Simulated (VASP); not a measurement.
ZnCu2:

```
Zn Cu
1.0
     2.53758   -0.01160   -0.03506
    -1.27883    2.21564    0.01159
    -0.08539   -0.01669    6.31011
Zn Cu
1 2
Direct
  0.99894 0.00268 0.00943
  0.31543 0.62798 0.66921
  0.66589 0.34889 0.34264
```

Base run:

```yaml
Program: VASP 6.6.1
Functional: PBEsol
Potentials_or_basis: VASP PAW PBE potentials, release 64 (Zn, Cu)
Cutoff: 520 eV
k_mesh: 8 × 8 × 4
Occupations: gaussian, width 0.1 eV
Spin: no spin polarisation
```

Its results: band gap on the k mesh zero (band 17 reaches 7.96 eV, above the bottom of band 18 at 4.58 eV); pressure 4.0 GPa; largest force 0.166 eV/Å.

**Question.** The run is repeated on the same cell with these changes: k mesh from 8 × 8 × 4 to 4 × 4 × 1; further incar settings from ALGO = Fast; EDIFF = 1e-06; NBANDS = 24 to ALGO = Normal; EDIFF = 1e-07; NBANDS = 24. What comes out?

**Answer.** Band gap on the k mesh zero (band 17 reaches 7.66 eV, above the bottom of band 18 at 4.54 eV); pressure 6.1 GPa; largest force 0.151 eV/Å.

Caveats: some runs use coarse meshes; the PAW data sets were made with another functional, which shifts forces and pressure a little.

Time and hardware: of two timed runs behind this (PBEsol single point; inputs of 3 atoms), the shorter took 9.9 s of wall time and the longer 72 s, on one MPI rank of Intel Xeon Platinum 8559C (Emerald Rapids). Launch command: `mpirun -np 1 vasp_std > vasp.out`. The hosts were shared, so the times are rough.
